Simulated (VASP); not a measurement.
Write the native input for VASP 6.6.1 that does the following.

```
Task                   : single point
Functional             : PBE
Potentials or basis    : VASP PAW PBE potentials, release 64 (Zr_sv, O)
Cutoff                 : 600 eV
k mesh                 : 3 × 3 × 3
Occupations            : gaussian, width 0.01 eV
Spin                   : no spin polarisation
Dipole correction      : no
Further INCAR settings : ALGO = Normal; EDIFF = 1e-06; NBANDS = 19
```

The structure of ZrO2 lies in POSCAR:

```
ZrO2
1.0
    0.0000000000      2.4199695200      2.4199695200
    2.4199695200      0.0000000000      2.4199695200
    2.4199695200      2.4199695200      0.0000000000
Zr O
1 2
Direct
    0.0000000000      0.0000000000      0.0000000000
    0.2500000000      0.2500000000      0.2500000000
    0.7500000000      0.7500000000      0.7500000000
```

The input as run:

INCAR

```
ALGO = Normal
EDIFF = 1E-6
ENCUT = 600
GGA = PE
GGA_COMPAT = False
ISIF = 2
ISMEAR = 0
LASPH = True
LCHARG = True
LELF = True
LREAL = False
LVHAR = True
LWAVE = False
NBANDS = 19
NELM = 120
PREC = Accurate
SIGMA = 0.01
```

KPOINTS

```
k-points
0
Gamma
  3 3 3
```

Potentials or basis: VASP PAW PBE potentials, release 64 (Zr_sv, O).

Command:

```bash
$ cat potpaw_PBE.64/Zr_sv/POTCAR potpaw_PBE.64/O/POTCAR > POTCAR
$ mpirun -np 1 vasp_std > vasp.out
```

It gave:

The pressure is 55.8 GPa. The band gap on the k mesh is 4.34 eV, direct.

Caveat: the k points lie up to 0.75 Å⁻¹ apart.

Run time: 6.1 s on 1 thread of Intel Xeon 6975P-C, on a shared host, peak memory 0.15 GiB.
